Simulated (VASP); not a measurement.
# NiH2Cl in VASP: further runs, part 2 of 2

VASP 6.6.1. The steps go on from the part before.

## Step 4: Relaxation of cell and atoms, PBE

The input, INCAR:

```
  PREC = Accurate
  ENCUT = 600
  EDIFF = 1E-7
  ISMEAR = 0
  SIGMA = 0.1
  LREAL = False
  LASPH = True
  NELM = 100
  ALGO = Normal
  ISIF = 3
  LWAVE = False
  LCHARG = False
  GGA = PE
  IBRION = 2
  NSW = 100
  EDIFFG = -0.01
```

The input, KPOINTS:

```
Automatic mesh
0
Gamma
  12 12 8
```

The input, POSCAR:

```
NiH2Cl
1.0
    3.0881121660      0.0000000000      0.0000000000
   -1.5440560830      2.6743835855      0.0000000000
    0.0000000000      0.0000000000      4.5116605101
Ni H Cl
1 2 1
Direct
    0.0000000000      0.0000000000      0.0000000000
    0.3333333333      0.6666666667      0.0000000000
    0.6666666667      0.3333333333      0.0000000000
    0.0000000000      0.0000000000      0.5000000000
```

Potentials or basis: VASP PAW PBE potentials, release 64 (Ni, H, Cl).

Started as:

```console
> cat potpaw_PBE.64/Ni/POTCAR potpaw_PBE.64/H/POTCAR potpaw_PBE.64/Cl/POTCAR > POTCAR
> mpirun -np 1 vasp_std > vasp.out
```

OUTCAR:

```text
PREC = Accurate
   ENCUT = 600
   EDIFF = 1E-7
   ISMEAR = 0
   LREAL = False
   LASPH = True
   NELM = 100
   ISIF = 3
   GGA = PE
   IBRION = 2
   NSW = 100
   EDIFFG = -0.01

 ion  position               nearest neighbor table
   1  0.000  0.000  0.000-   2 1.78   3 1.78   3 1.78   2 1.78   3 1.78   2 1.78   4 2.26   4 2.26

   2  0.333  0.667  0.000-   1 1.78   1 1.78   1 1.78
   3  0.667  0.333  0.000-   1 1.78   1 1.78   1 1.78
   4  0.000  0.000  0.500-   1 2.26   1 2.26

  LATTYP: Found a hexagonal cell.
 ALAT       =     3.0881121660
 C/A-ratio  =     1.4609768906

  Lattice vectors:

 A1 = (   3.0881121660,   0.0000000000,   0.0000000000)
 A2 = (  -1.5440560830,   2.6743835855,   0.0000000000)
 A3 = (   0.0000000000,   0.0000000000,   4.5116605101)

Analysis of symmetry for initial positions (statically):
=====================================================================
 Subroutine PRICEL returns:
 Original cell was already a primitive cell.

 Routine SETGRP: Setting up the symmetry group for a
 hexagonal supercell.

 Subroutine GETGRP returns: Found 24 space group operations
 (whereof 24 operations were pure point group operations)
 out of a pool of 24 trial point group operations.

The static configuration has the point symmetry D_6h.
[... 242 lines left out ...]

 number of electron      18.9999999 magnetization

 Free energy of the ion-electron system (eV)
  ---------------------------------------------------
  ext. energy  EPLUGINS =         0.00000000
  ---------------------------------------------------
  free energy    TOTEN  =       -13.81033286 eV

  energy without entropy =      -13.80366081  energy(sigma->0) =      -13.80699683

 E-fermi :   4.6354     XC(G=0): -10.8432

 val. band max:        4.6112786922   @ k =   0.3333   0.0000   0.5000
 cond. band min:       4.6424137945   @ k =   0.3333   0.3333   0.5000
 fundamental gap:      0.0311351023
 Fermi energy:         4.6353936859

 k-point     1 :       0.0000    0.0000    0.0000
  band No.  band energies     occupation
      1     -11.2229      2.00000
      2      -4.3576      2.00000
      3      -0.4262      2.00000
      4       2.3555      2.00000
      5       2.3555      2.00000
      6       3.2193      2.00000
      7       3.2193      2.00000
      8       3.6525      2.00000
      9       4.4294      1.99641
     10       4.4294      1.99641
     11       8.7256      0.00000
     12      13.8080      0.00000
     13      14.2731      0.00000
[... 354 lines left out ...]
  band No.  band energies     occupation
      1     -10.2803      2.00000
      2      -2.7502      2.00000
      3       0.1039      2.00000
      4       0.4347      2.00000
      5       1.6103      2.00000
      6       2.8806      2.00000
      7       2.9055      2.00000
      8       2.9920      2.00000
      9       3.8754      2.00000
     10       3.9741      2.00000
     11       7.3373      0.00000
     12      12.4711      0.00000
     13      13.5354      0.00000

 [... further k-points ...]

------------------------ aborting loop because EDIFF is reached ----------------------------------------

  FORCE on cell =-STRESS in cart. coord.  units (eV):
  Direction    XX          YY          ZZ          XY          YZ          ZX
  --------------------------------------------------------------------------------------
  -------------------------------------------------------------------------------------
  Total       -0.0273726     -0.0273726      0.0137557      0.0000000      0.0000000      0.0000000
  in kB       -1.1704147     -1.1704147      0.5881752      0.0000000      0.0000000      0.0000000
  external PRESSURE =      -0.5842181 kB  Pullay stress =       0.0000000 kB
[... 19 lines left out ...]
  FREE ENERGIE OF THE ION-ELECTRON SYSTEM (eV)
  ---------------------------------------------------
  free  energy   TOTEN  =       -13.8103328574 eV

  energy  without entropy=      -13.8036608102  energy(sigma->0) =      -13.80699683

 reached required accuracy - stopping structural energy minimisation
```

OSZICAR:

```text
N       E                     dE             d eps       ncg     rms          rms(c)
DAV:   1     0.118520899175E+03    0.11852E+03   -0.95408E+03  2478   0.171E+03
[... 26 lines left out ...]
DAV:   1    -0.138105085716E+02   -0.19240E-03   -0.27461E-03  2830   0.939E-01    0.116E-01
DAV:   2    -0.138106535481E+02   -0.14498E-03   -0.17562E-03  2720   0.135E+00    0.145E-01
DAV:   3    -0.138103462591E+02    0.30729E-03   -0.67098E-04  2890   0.920E-01    0.274E-02
DAV:   4    -0.138103358857E+02    0.10373E-04   -0.38722E-05  2899   0.717E-02    0.127E-02
DAV:   5    -0.138103331199E+02    0.27658E-05   -0.28451E-06  3790   0.377E-02    0.368E-03
DAV:   6    -0.138103328543E+02    0.26560E-06   -0.82840E-07  2765   0.865E-03    0.130E-03
DAV:   7    -0.138103328574E+02   -0.30593E-08   -0.22331E-08  1415   0.269E-03
   3 F= -.13810333E+02 E0= -.13806997E+02  d E =-.654604E-03
```

Run time: 2.5 min. Hardware: 1 thread of Intel Xeon 8259CL, shared host; peak memory 0.22 GiB.

Results:

```yaml
Free_energy: -13.8103 eV
Relaxed_volume: 9.37 Å³/atom
Relaxed_cell: a = 3.090 Å, b = 3.090 Å, c = 4.531 Å, α = 90.00°, β = 90.00°, γ = 120.00°
Space_group_after_relaxing_to_0.1_Å: P6/mmm (No. 191)
Energy_gained_by_relaxing: 0.2 meV/atom
Ionic_steps: 3
Pressure_after_relaxing: -0.1 GPa
Band_gap_on_the_k_mesh: zero (an odd number of electrons rules out a gap without spin polarisation)
```

Step by step:
| step | energy change (eV) | largest force (eV/Å) | pressure (GPa) | volume (Å³) |
| --- | --- | --- | --- | --- |
| 1 | 0.0000 | 0.0000 | 0.57 | 37.26 |
| 2 | -0.0006 | 0.0000 | 0.02 | 37.44 |
| 3 | -0.0007 | 0.0000 | -0.06 | 37.47 |

Final structure:
```
CELL_PARAMETERS angstrom
3.09029 0.00000 0.00000
-1.54514 2.67627 0.00000
0.00000 0.00000 4.53064
ATOMIC_POSITIONS crystal
Ni 0.00000 0.00000 0.00000
H 0.33333 0.66667 0.00000
H 0.66667 0.33333 0.00000
Cl 0.00000 0.00000 0.50000
```

Caveat: an odd number of electrons without spin polarisation forces a metal; a magnetic or distorted state may lie lower; the run has no spin polarisation. Spin polarisation is off, so any magnetic state and its effect on volume and gap are missing.

## Step 5: The runs side by side

```tsv
task	cell	k mesh	cutoff (eV)	smearing	gap on the mesh (eV)	pressure (GPa)	largest force (eV/Å)
single point	a = 3.089, b = 4.531, c = 5.351 Å, 8 atoms, atomic positions A	8 × 6 × 4	520	gaussian 0.2 eV	none	-0.2	0.01
single point	a = 3.102, b = 4.566, c = 5.283 Å, angles 90.0, 89.6, 90.0°, 8 atoms, atomic positions B	8 × 6 × 4	520	gaussian 0.2 eV	none	-0.1	0.01
relaxation of cell and atoms	relaxed from a = 3.088, b = 3.088, c = 4.512 Å, angles 90.0, 90.0, 120.0°, 4 atoms, atomic positions C	12 × 12 × 8	600	gaussian 0.1 eV	none	-0.1	-
```

Alike in all rows: level PBE; potentials or basis VASP PAW PBE potentials, release 64 (Ni, H, Cl); no spin polarisation.

Caveats: the run has no spin polarisation; an odd number of electrons without spin polarisation forces a metal (at least some runs); a magnetic or distorted state may lie lower (at least some runs).

Absolute energies hang on the potentials; compare differences alone.

The gap in the log of VASP goes by the Fermi energy; the results here count the filled bands.